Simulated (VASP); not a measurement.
# GaAs5 (P6/mmm) in VASP: notebook, part 2 of 2

VASP 6.6.1.

## Step 3: Relaxation of cell and atoms, PBE

This run uses another cell than the first one, of 20.96 Å³/atom.

Input file INCAR:

```
SYSTEM = GaAs5
  PREC = Accurate
  ENCUT = 600
  EDIFF = 1E-7
  ISMEAR = 0
  SIGMA = 0.1
  LREAL = .False.
  LASPH = .True.
  NELM = 100
  ALGO = Normal
  ISIF = 3
  LWAVE = .False.
  LCHARG = .False.
  GGA = PE
  IBRION = 2
  NSW = 100
  EDIFFG = -0.01
```

Input file KPOINTS:

```
regular mesh
0
Gamma
  12 12 6
  0 0 0
```

Input file POSCAR:

```
GaAs5
1.0
    4.9659806504      0.0000000000      0.0000000000
   -2.4829903252      4.3006653980      0.0000000000
    0.0000000000      0.0000000000      5.8890989245
Ga As
1 5
Direct
    0.0000000000      0.0000000000      0.0000000000
    0.3333333333      0.6666666667      0.7100396765
    0.3333333333      0.6666666667      0.2899603235
    0.6666666667      0.3333333333      0.2899603235
    0.6666666667      0.3333333333      0.7100396765
    0.0000000000      0.0000000000      0.5000000000
```

Potentials or basis: VASP PAW PBE potentials, release 64 (Ga_d, As).

Started as:

```console
> cat potpaw_PBE.64/Ga_d/POTCAR potpaw_PBE.64/As/POTCAR > POTCAR
> mpirun -np 1 vasp_std > vasp.out
```

OUTCAR:

```text
SYSTEM = GaAs5
   PREC = Accurate
   ENCUT = 600
   EDIFF = 1E-7
   ISMEAR = 0
   LREAL = .False.
   LASPH = .True.
   NELM = 100
   ISIF = 3
   GGA = PE
   IBRION = 2
   NSW = 100
   EDIFFG = -0.01

 ion  position               nearest neighbor table
   1  0.000  0.000  0.000-
   2  0.333  0.667  0.710-   3 2.47   5 2.87   5 2.87   5 2.87
   3  0.333  0.667  0.290-   2 2.47   4 2.87   4 2.87   4 2.87
   4  0.667  0.333  0.290-   5 2.47   3 2.87   3 2.87   3 2.87
   5  0.667  0.333  0.710-   4 2.47   2 2.87   2 2.87   2 2.87
   6  0.000  0.000  0.500-

  LATTYP: Found a hexagonal cell.
 ALAT       =     4.9659806504
 C/A-ratio  =     1.1858884154

  Lattice vectors:

 A1 = (   4.9659806504,   0.0000000000,   0.0000000000)
 A2 = (  -2.4829903252,   4.3006653980,   0.0000000000)
 A3 = (   0.0000000000,   0.0000000000,   5.8890989245)

Analysis of symmetry for initial positions (statically):
=====================================================================
 Subroutine PRICEL returns:
 Original cell was already a primitive cell.

 Routine SETGRP: Setting up the symmetry group for a
 hexagonal supercell.

 Subroutine GETGRP returns: Found 24 space group operations
 (whereof 24 operations were pure point group operations)
 out of a pool of 24 trial point group operations.

The static configuration has the point symmetry D_6h.

Analysis of symmetry for dynamics (positions and initial velocities):
=====================================================================
 Subroutine PRICEL returns:
 Original cell was already a primitive cell.

 Routine SETGRP: Setting up the symmetry group for a
 hexagonal supercell.

 Subroutine GETGRP returns: Found 24 space group operations
 (whereof 24 operations were pure point group operations)
 out of a pool of 24 trial point group operations.

The dynamic configuration has the point symmetry D_6h.

 Subroutine INISYM returns: Found 24 space group operations
 (whereof 24 operations are pure point group operations),
 and found     1 'primitive' translations

----------------------------------------------------------------------------------------

                                     Primitive cell

  volume of cell :     125.7736

  direct lattice vectors                    reciprocal lattice vectors
     4.965980650  0.000000000  0.000000000     0.201370096  0.116261079  0.000000000
    -2.482990325  4.300665398  0.000000000     0.000000000  0.232522158  0.000000000
     0.000000000  0.000000000  5.889098924     0.000000000  0.000000000  0.169805264

  length of vectors
     4.965980650  4.965980650  5.889098924     0.232522158  0.232522158  0.169805264

  position of ions in fractional coordinates (direct lattice)
     0.000000000  0.000000000  0.000000000
     0.333333333  0.666666667  0.710039677
     0.333333333  0.666666667  0.289960323
     0.666666667  0.333333333  0.289960323
     0.666666667  0.333333333  0.710039677
     0.000000000  0.000000000  0.500000000

  ion indices of the primitive-cell ions
   primitive index   ion index
                 1           1
                 2           2
                 3           3
                 4           4
                 5           5
[... 65 lines left out ...]
   ISTART =      0    job   : 0-new  1-cont  2-samecut
   ICHARG =      2    charge: 1-file 2-atom 10-const
   ISPIN  =      1    spin polarized calculation?
   LNONCOLLINEAR =      F non collinear calculations
   LSORBIT =      F    spin-orbit coupling
   LASPH  =      T    aspherical Exc in radial PAW
   ENCUT  =  600.0 eV  44.10 Ry    6.64 a.u.   9.92  9.92 11.76*2*pi/ulx,y,z
   NELM   =    100;   NELMIN=  2; NELMDL= -5     # of ELM steps
   EDIFF  = 0.1E-06   stopping-criterion for ELM
   LREAL  =      F    real-space projection
   EDIFFG = -.1E-01   stopping-criterion for IOM
   NSW    =    100    number of steps for IOM
   IBRION =      2    ionic relax: 0-MD 1-quasi-New 2-CG
   NFREE  =      1    steps in history (QN), initial steepest desc. (CG)
   ISIF   =      3    stress and relaxation
   ISYM   =      2    0-nonsym 1-usesym 2-fastsym
   POTIM  = 0.5000    time-step for ionic-motion
   TEBEG  =    0.0;   TEEND  =   0.0 temperature during run
   PSTRESS=    0.0 pullay stress
   NELECT =      38.0000    total number of electrons
   NUPDOWN=      -1.0000    fix difference up-down
   EMIN   =  10.00;   EMAX   =-10.00  energy-range for DOS
   EFERMI =   0.00;   METHOD = LEGACY
   ISMEAR =     0;   SIGMA  =   0.10  broadening in eV -4-tet -1-fermi 0-gaus
   EFERMI_NEDOS =   21; number of points for ismear=-14 and -15
   IALGO  =     38    algorithm
   IMIX   =      4    mixing-type and parameters
     AMIX     =   0.40;   BMIX     =  1.00
     AMIX_MAG =   1.60;   BMIX_MAG =  1.00
  volume/ion in A,a.u.               =      20.96       141.46
  Fermi-wavevector in a.u.,A,eV,Ry     =   1.098515  2.075893 16.418644  1.206736
  Thomas-Fermi vector in A             =   2.234894
   LORBIT       =      0    0 simple, 1 ext, 2 COOP (PROOUT), +10 PAW based schemes
   GGA     = PE    functional components
   LHFCALC =     F    Hartree Fock is set to
   AEXX    =    0.0000 exact exchange contribution
   IVDW    =     0    specifies the selected vdW correction
   LEPSILON=     F    determine dielectric tensor
   LRPA    =     F    only Hartree local field effects (RPA)
 conjugate gradient relaxation of ions
 non-spin polarized calculation
 Gauss-broadening in eV      SIGMA  =   0.10
  energy-cutoff  :      600.00
  volume of cell :      125.77
 maximum number of plane-waves:      4230
 NGX is ok and might be reduce to    40

--------------------------------------- Ionic step        1  -------------------------------------------

 number of electron      38.0000001 magnetization

 Free energy of the ion-electron system (eV)
  ---------------------------------------------------
  ext. energy  EPLUGINS =         0.00000000
  ---------------------------------------------------
  free energy    TOTEN  =       -24.47083394 eV

  energy without entropy =      -24.45601315  energy(sigma->0) =      -24.46342355

------------------------ aborting loop because EDIFF is reached ----------------------------------------

  FORCE on cell =-STRESS in cart. coord.  units (eV):
  Direction    XX          YY          ZZ          XY          YZ          ZX
  --------------------------------------------------------------------------------------
  -------------------------------------------------------------------------------------
  Total       -0.6606004     -0.6606004      1.7617246      0.0000000     -0.0000000      0.0000000
  in kB       -8.4151114     -8.4151114     22.4418719      0.0000000     -0.0000000      0.0000000
  external PRESSURE =       1.8705497 kB  Pullay stress =       0.0000000 kB
[... 101 lines left out ...]
  FREE ENERGIE OF THE ION-ELECTRON SYSTEM (eV)
  ---------------------------------------------------
  free  energy   TOTEN  =       -24.4906433318 eV

  energy  without entropy=      -24.4760962344  energy(sigma->0) =      -24.48336978

[... ionic steps 4 to 8 ...]

--------------------------------------- Ionic step        9  -------------------------------------------

 number of electron      38.0000000 magnetization

------------------------ aborting loop because EDIFF is reached ----------------------------------------
[... 75 lines left out ...]
--------------------------------------- Ionic step       11  -------------------------------------------

 number of electron      38.0000000 magnetization

 Free energy of the ion-electron system (eV)
  ---------------------------------------------------
  ext. energy  EPLUGINS =         0.00000000
  ---------------------------------------------------
  free energy    TOTEN  =       -24.49412573 eV

  energy without entropy =      -24.48043927  energy(sigma->0) =      -24.48728250

 E-fermi :   5.5539     XC(G=0): -10.3401

 val. band max:        5.5346059292   @ k =   0.3333   0.0000   0.1667
 cond. band min:       5.5546939958   @ k =   0.0833   0.0833   0.3333
 fundamental gap:      0.0200880666
 Fermi energy:         5.5538865427

 k-point     1 :       0.0000    0.0000    0.0000
  band No.  band energies     occupation
      1      -9.3848      2.00000
      2      -9.3704      2.00000
      3      -9.3704      2.00000
      4      -9.3504      2.00000
      5      -9.3504      2.00000
      6      -9.0656      2.00000
[... 613 lines left out ...]
     22       6.9010      0.00000
     23       7.6573      0.00000

 [... further k-points ...]

------------------------ aborting loop because EDIFF is reached ----------------------------------------

  FORCE on cell =-STRESS in cart. coord.  units (eV):
  Direction    XX          YY          ZZ          XY          YZ          ZX
  --------------------------------------------------------------------------------------
  -------------------------------------------------------------------------------------
  Total       -0.0128378     -0.0128378      0.0072827      0.0000000      0.0000000     -0.0000000
  in kB       -0.1654008     -0.1654008      0.0938302      0.0000000      0.0000000     -0.0000000
  external PRESSURE =      -0.0789905 kB  Pullay stress =       0.0000000 kB
[... 21 lines left out ...]
  FREE ENERGIE OF THE ION-ELECTRON SYSTEM (eV)
  ---------------------------------------------------
  free  energy   TOTEN  =       -24.4941257282 eV

  energy  without entropy=      -24.4804392719  energy(sigma->0) =      -24.48728250

 reached required accuracy - stopping structural energy minimisation
```

It took 35 min on 1 thread of Intel Xeon 6975P-C (Granite Rapids), shared host; peak memory 0.45 GiB.

What came out:

```yaml
Free_energy: -24.4941 eV
Relaxed_volume: 20.73 Å³/atom
Relaxed_cell: a = 4.927 Å, b = 4.927 Å, c = 5.916 Å, α = 90.00°, β = 90.00°, γ = 120.00°
Space_group_after_relaxing_to_0.1_Å: P6/mmm (No. 191)
Energy_gained_by_relaxing: 3.9 meV/atom
Ionic_steps: 11
Pressure_after_relaxing: 0.0 GPa
Band_gap_on_the_k_mesh: zero (bands 19 and 20 overlap by 2.94 eV)
```

Step by step:
```tsv
step	energy change (eV)	largest force (eV/Å)	pressure (GPa)	volume (Å³)
1	0.0000	0.2873	0.19	125.77
2	-0.0193	0.0347	-0.68	126.20
3	-0.0198	0.0081	-0.58	126.14
4	-0.0221	0.0356	0.02	124.85
5	-0.0221	0.0342	-0.01	124.92
6	-0.0225	0.0308	0.00	124.81
7	-0.0231	0.0216	0.03	124.49
8	-0.0226	0.0037	0.10	123.83
9	-0.0232	0.0167	0.05	124.30
10	-0.0232	0.0204	-0.11	124.44
11	-0.0233	0.0015	-0.01	124.35
```

Final structure:
```
Ga As
1.0
     4.92661    0.00000    0.00000
    -2.46331    4.26657    0.00000
     0.00000    0.00000    5.91610
Ga As
1 5
Direct
  0.00000 0.00000 0.00000
  0.33333 0.66667 0.71416
  0.33333 0.66667 0.28584
  0.66667 0.33333 0.28584
  0.66667 0.33333 0.71416
  0.00000 0.00000 0.50000
```

The gap in the log of VASP goes by the Fermi energy; the results here count the filled bands.